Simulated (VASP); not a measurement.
# AsSe3 (Pm-3n) in VASP: single point with PBE

Aim: the single point of AsSe3 with PBE.

All numbers are computed with VASP 6.6.1; they aren't measurements. Logs are shortened: lines on timing, memory, paths and dates and some standing lists are left out, and cuts for length are marked.

## 1. The cell of the first run

Symmetry: Pm-3n, No. 223, cubic system. The conventional cell has a = 5.477 Å, b = 5.477 Å, c = 5.477 Å, α = 90.00°, β = 90.00°, γ = 90.00°. Within 4.0 Å of As (site symmetry m-3) lie 12 Se at 3.06 Å. Se (site symmetry -4m2) has 10 Se at 2.74 to 3.35 Å and 4 As at 3.06 Å within 3.6 Å.

The cell was built from a structure type or drawn by symmetry, and may not be a known phase.

## 2. Single point, PBE

File INCAR:

```
ALGO     = Normal         # electronic algorithm
EDIFF    = 1E-6           # SCF threshold, eV
ENCUT    = 500            # plane-wave cutoff, eV
GGA      = PE             # functional
GGA_COMPAT= F            
ISIF     = 2              # what is computed and relaxed
ISMEAR   = 0              # smearing method
LASPH    = T              # aspherical terms in the spheres
LCHARG   = F              # write CHGCAR
LREAL    = F              # projectors in reciprocal space
LWAVE    = F              # write WAVECAR
NBANDS   = 33             # bands
NELM     = 120            # most SCF steps
PREC     = Accurate       # precision mode
SIGMA    = 0.2            # smearing width, eV
```

File KPOINTS:

```
k-points
0
Gamma
  3 3 3
```

File POSCAR:

```
AsSe3
1.0
    5.4770399012      0.0000000000      0.0000000000
    0.0000000000      5.4770399012      0.0000000000
    0.0000000000      0.0000000000      5.4770399012
As Se
2 6
Direct
    0.0000000000      0.0000000000      0.0000000000
    0.5000000000      0.5000000000      0.5000000000
    0.2500000000      0.0000000000      0.5000000000
    0.7500000000      0.0000000000      0.5000000000
    0.0000000000      0.5000000000      0.2500000000
    0.0000000000      0.5000000000      0.7500000000
    0.5000000000      0.7500000000      0.0000000000
    0.5000000000      0.2500000000      0.0000000000
```

Potentials or basis: VASP PAW PBE potentials, release 64 (As, Se).

Run with:

```
$ cat potpaw_PBE.64/As/POTCAR potpaw_PBE.64/Se/POTCAR > POTCAR
$ mpirun -np 1 vasp_std > vasp.out
```

OUTCAR:

```text
EDIFF = 1E-6
   ENCUT = 500
   GGA = PE
   ISIF = 2
   ISMEAR = 0
   LASPH = T
   LREAL = F
   NELM = 120
   PREC = Accurate

 ion  position               nearest neighbor table
   1  0.000  0.000  0.000-
   2  0.500  0.500  0.500-
   3  0.250  0.000  0.500-   4 2.74   4 2.74
   4  0.750  0.000  0.500-   3 2.74   3 2.74
   5  0.000  0.500  0.250-   6 2.74   6 2.74
   6  0.000  0.500  0.750-   5 2.74   5 2.74
   7  0.500  0.750  0.000-   8 2.74   8 2.74
   8  0.500  0.250  0.000-   7 2.74   7 2.74

  LATTYP: Found a simple cubic cell.
 ALAT       =     5.4770399012

  Lattice vectors:

 A1 = (   5.4770399012,   0.0000000000,   0.0000000000)
 A2 = (   0.0000000000,   5.4770399012,   0.0000000000)
 A3 = (   0.0000000000,   0.0000000000,   5.4770399012)

Analysis of symmetry for initial positions (statically):
=====================================================================
 Subroutine PRICEL returns:
 Original cell was already a primitive cell.

 Routine SETGRP: Setting up the symmetry group for a
 simple cubic supercell.

 Subroutine GETGRP returns: Found 48 space group operations
 (whereof 24 operations were pure point group operations)
 out of a pool of 48 trial point group operations.

The static configuration has the point symmetry T_h .
 The point group associated with its full space group is O_h .

Analysis of symmetry for dynamics (positions and initial velocities):
=====================================================================
 Subroutine PRICEL returns:
 Original cell was already a primitive cell.

 Routine SETGRP: Setting up the symmetry group for a
 simple cubic supercell.

 Subroutine GETGRP returns: Found 48 space group operations
 (whereof 24 operations were pure point group operations)
 out of a pool of 48 trial point group operations.

The dynamic configuration has the point symmetry T_h .
 The point group associated with its full space group is O_h .

 Subroutine INISYM returns: Found 48 space group operations
 (whereof 24 operations are pure point group operations),
 and found     1 'primitive' translations

----------------------------------------------------------------------------------------

                                     Primitive cell

  volume of cell :     164.3001

  direct lattice vectors                    reciprocal lattice vectors
     5.477039901  0.000000000  0.000000000     0.182580375  0.000000000  0.000000000
     0.000000000  5.477039901  0.000000000     0.000000000  0.182580375  0.000000000
     0.000000000  0.000000000  5.477039901     0.000000000  0.000000000  0.182580375

  length of vectors
     5.477039901  5.477039901  5.477039901     0.182580375  0.182580375  0.182580375

  position of ions in fractional coordinates (direct lattice)
     0.000000000  0.000000000  0.000000000
     0.500000000  0.500000000  0.500000000
     0.250000000  0.000000000  0.500000000
     0.750000000  0.000000000  0.500000000
     0.000000000  0.500000000  0.250000000
     0.000000000  0.500000000  0.750000000
     0.500000000  0.750000000  0.000000000
     0.500000000  0.250000000  0.000000000

  ion indices of the primitive-cell ions
   primitive index   ion index
                 1           1
                 2           2
                 3           3
                 4           4
                 5           5
                 6           6
                 7           7
                 8           8

----------------------------------------------------------------------------------------

 KPOINTS: k-points

Automatic generation of k-mesh.
 Grid dimensions read from file:
 generate k-points for:    3    3    3

 Generating k-lattice:

  Cartesian coordinates                     Fractional coordinates (reciprocal lattice)
     0.060860125  0.000000000  0.000000000     0.333333333  0.000000000  0.000000000
     0.000000000  0.060860125  0.000000000     0.000000000  0.333333333  0.000000000
     0.000000000  0.000000000  0.060860125     0.000000000  0.000000000  0.333333333

  Length of vectors
     0.060860125  0.060860125  0.060860125

  Shift w.r.t. Gamma in fractional coordinates (k-lattice)
     0.000000000  0.000000000  0.000000000

 Subroutine IBZKPT returns following result:
 ===========================================

 Found      4 irreducible k-points:

 Following reciprocal coordinates:
            Coordinates               Weight
  0.000000  0.000000  0.000000      1.000000
  0.333333  0.000000  0.000000      6.000000
  0.333333  0.333333  0.000000     12.000000
  0.333333  0.333333  0.333333      8.000000
   k-points           NKPTS =      4   k-points in BZ     NKDIM =      4   number of bands    NBANDS=     33
   number of dos      NEDOS =    301   number of ions     NIONS =      8
   total plane-waves  NPLWV =  64000
   dimension x,y,z NGX =    40 NGY =   40 NGZ =   40
   dimension x,y,z NGXF=    80 NGYF=   80 NGZF=   80
   ions per type =               2   6
   NGX,Y,Z   is equivalent  to a cutoff of  12.14, 12.14, 12.14 a.u.
   NGXF,Y,Z  is equivalent  to a cutoff of  24.28, 24.28, 24.28 a.u.
 SYSTEM =  unknown system
   PREC   = accura    normal or accurate (medium, high low for compatibility)
   ISTART =      0    job   : 0-new  1-cont  2-samecut
   ICHARG =      2    charge: 1-file 2-atom 10-const
   ISPIN  =      1    spin polarized calculation?
   LNONCOLLINEAR =      F non collinear calculations
   LSORBIT =      F    spin-orbit coupling
   LASPH  =      T    aspherical Exc in radial PAW
   ENCUT  =  500.0 eV  36.75 Ry    6.06 a.u.   9.99  9.99  9.99*2*pi/ulx,y,z
   NELM   =    120;   NELMIN=  2; NELMDL= -5     # of ELM steps
   EDIFF  = 0.1E-05   stopping-criterion for ELM
   LREAL  =      F    real-space projection
   EDIFFG = 0.1E-04   stopping-criterion for IOM
   NSW    =      0    number of steps for IOM
   IBRION =     -1    ionic relax: 0-MD 1-quasi-New 2-CG
   NFREE  =      0    steps in history (QN), initial steepest desc. (CG)
   ISIF   =      2    stress and relaxation
   ISYM   =      2    0-nonsym 1-usesym 2-fastsym
   POTIM  = 0.5000    time-step for ionic-motion
   TEBEG  =    0.0;   TEEND  =   0.0 temperature during run
   PSTRESS=    0.0 pullay stress
   NELECT =      46.0000    total number of electrons
   NUPDOWN=      -1.0000    fix difference up-down
   EMIN   =  10.00;   EMAX   =-10.00  energy-range for DOS
   EFERMI =   0.00;   METHOD = LEGACY
   ISMEAR =     0;   SIGMA  =   0.20  broadening in eV -4-tet -1-fermi 0-gaus
   EFERMI_NEDOS =   21; number of points for ismear=-14 and -15
   IALGO  =     38    algorithm
   IMIX   =      4    mixing-type and parameters
     AMIX     =   0.40;   BMIX     =  1.00
     AMIX_MAG =   1.60;   BMIX_MAG =  1.00
  volume/ion in A,a.u.               =      20.54       138.59
  Fermi-wavevector in a.u.,A,eV,Ry     =   1.070980  2.023860 15.605870  1.146999
  Thomas-Fermi vector in A             =   2.206707
   LORBIT       =      0    0 simple, 1 ext, 2 COOP (PROOUT), +10 PAW based schemes
   GGA     = PE    functional components
   LHFCALC =     F    Hartree Fock is set to
   AEXX    =    0.0000 exact exchange contribution
   IVDW    =     0    specifies the selected vdW correction
   LEPSILON=     F    determine dielectric tensor
   LRPA    =     F    only Hartree local field effects (RPA)
 non-spin polarized calculation
 Gauss-broadening in eV      SIGMA  =   0.20
  energy-cutoff  :      500.00
  volume of cell :      164.30
 maximum number of plane-waves:      4197
 NGX is ok and might be reduce to    40
   NGX = 19   NGY = 19   NGZ = 19

 number of electron      46.0000011 magnetization

 Free energy of the ion-electron system (eV)
  ---------------------------------------------------
  ext. energy  EPLUGINS =         0.00000000
  ---------------------------------------------------
  free energy    TOTEN  =       -25.49871724 eV

  energy without entropy =      -25.39076807  energy(sigma->0) =      -25.44474265

 E-fermi :   5.3334     XC(G=0): -10.5096

 val. band max:        5.1133899749   @ k =   0.0000   0.0000   0.0000
 cond. band min:       5.3777180850   @ k =   0.3333   0.3333   0.0000
 fundamental gap:      0.2643281101
 Fermi energy:         5.3333655208

 k-point     1 :       0.0000    0.0000    0.0000
  band No.  band energies     occupation
      1     -10.3603      2.00000
      2      -8.0808      2.00000
      3      -8.0808      2.00000
      4      -6.2224      2.00000
      5      -6.2224      2.00000
      6      -6.2224      2.00000
[... 25 lines left out ...]
     32       9.4436      0.00000
     33      12.3408      0.00000

 k-point     2 :       0.3333    0.0000    0.0000
  band No.  band energies     occupation
      1      -9.9207      2.00000
      2      -8.7937      2.00000
      3      -7.7403      2.00000
      4      -6.9886      2.00000
      5      -6.1710      2.00000
      6      -6.1710      2.00000
[... 25 lines left out ...]
     32       9.2584      0.00000
     33      12.0597      0.00000

 k-point     3 :       0.3333    0.3333    0.0000
  band No.  band energies     occupation
      1      -9.4973      2.00000
      2      -8.6079      2.00000
      3      -8.1064      2.00000
      4      -7.2510      2.00000
      5      -6.9098      2.00000
      6      -6.1251      2.00000
[... 25 lines left out ...]
     32       9.0868      0.00000
     33      12.3420      0.00000

 k-point     4 :       0.3333    0.3333    0.3333
  band No.  band energies     occupation
      1      -9.0823      2.00000
      2      -8.2108      2.00000
      3      -8.2108      2.00000
      4      -7.2215      2.00000
      5      -7.1301      2.00000
      6      -7.1301      2.00000
[... 25 lines left out ...]
     32       7.1041      0.00000
     33      12.5706      0.00000

------------------------ aborting loop because EDIFF is reached ----------------------------------------

  FORCE on cell =-STRESS in cart. coord.  units (eV):
  Direction    XX          YY          ZZ          XY          YZ          ZX
  --------------------------------------------------------------------------------------
  -------------------------------------------------------------------------------------
  Total       -0.0033765     -0.0033765     -0.0033765     -0.0000000     -0.0000000      0.0000000
  in kB       -0.0329259     -0.0329259     -0.0329259     -0.0000000     -0.0000000      0.0000000
  external PRESSURE =      -0.0329259 kB  Pullay stress =       0.0000000 kB

 VOLUME and BASIS-vectors are now :
 -----------------------------------------------------------------------------
  energy-cutoff  :      500.00
  volume of cell :      164.30
      direct lattice vectors                 reciprocal lattice vectors
     5.477039901  0.000000000  0.000000000     0.182580375  0.000000000  0.000000000
     0.000000000  5.477039901  0.000000000     0.000000000  0.182580375  0.000000000
     0.000000000  0.000000000  5.477039901     0.000000000  0.000000000  0.182580375

 POSITION                                       TOTAL-FORCE (eV/Angst)
 -----------------------------------------------------------------------------------
      0.00000      0.00000      0.00000         0.000000      0.000000     -0.000000
      2.73852      2.73852      2.73852         0.000000      0.000000     -0.000000
      1.36926      0.00000      2.73852        -0.000000      0.000000      0.000000
      4.10778      0.00000      2.73852         0.000000     -0.000000      0.000000
      0.00000      2.73852      1.36926         0.000000     -0.000000      0.000000
      0.00000      2.73852      4.10778        -0.000000     -0.000000     -0.000000
      2.73852      4.10778      0.00000         0.000000      0.000000      0.000000
      2.73852      1.36926      0.00000        -0.000000      0.000000     -0.000000
 -----------------------------------------------------------------------------------
    total drift:                                0.000000     -0.000000      0.000000

  FREE ENERGIE OF THE ION-ELECTRON SYSTEM (eV)
  ---------------------------------------------------
  free  energy   TOTEN  =       -25.4987172394 eV

  energy  without entropy=      -25.3907680698  energy(sigma->0) =      -25.44474265
```

Wall time 24 s (1 thread of Intel Xeon Platinum 8488C (Sapphire Rapids), shared host); peak memory 0.24 GiB.

Results:

* Free energy: -25.4987 eV
* Pressure: 0.0 GPa
* Band gap on the k mesh: zero (bands 23 and 24 overlap by 0.33 eV)

Caveat: the k points lie up to 0.38 Å⁻¹ apart.
